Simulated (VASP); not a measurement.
Mn: single point with PBE

The system is Mn.

```xyz
2
Lattice="2.1845 0.0000 0.0000 -1.0922 1.8918 0.0000 0.0000 0.0000 3.5232" Properties=species:S:1:pos:R:3 pbc="T T T"
Mn    0.0000    1.2612    0.8808
Mn    1.0922    0.6306    2.6424
```

- Program: VASP 6.6.1
- Task: single point
- Functional: PBE
- Potentials or basis: VASP PAW PBE potentials, release 64 (Mn_pv)
- Cutoff: 520 eV
- k mesh: 17 × 17 × 9
- Occupations: fermi-dirac, width 0.05 eV
- Spin: no spin polarisation

```json
{
 "Pressure": "251.6 GPa",
 "Band gap on the k mesh": "zero (band 13 reaches 18.56 eV, above the bottom of band 14 at 15.14 eV)"
}
```

Stress tensor (GPa, compression positive):
```
251.46   0.00   0.00
  0.00 251.46   0.00
  0.00   0.00 251.83
```

Levels at points of the mesh, in eV from the Fermi level:
| k point | band 9 | band 10 | band 11 | band 12 | band 13 | band 14 | band 15 | band 16 | band 17 | band 18 |
| --- | --- | --- | --- | --- | --- | --- | --- | --- | --- | --- |
| (0.00, 0.00, 0.00) | -1.81 | -1.81 | -1.77 | -0.94 | -0.94 | -0.07 | -0.07 | 2.09 | 2.67 | 2.67 |

Wall time 21 s on 1 thread of Intel Xeon 6975P-C, on a shared host, peak memory 0.15 GiB.

Caveat: the run has no spin polarisation. Spin polarisation is off, so any magnetic state and its effect on volume and gap are missing.
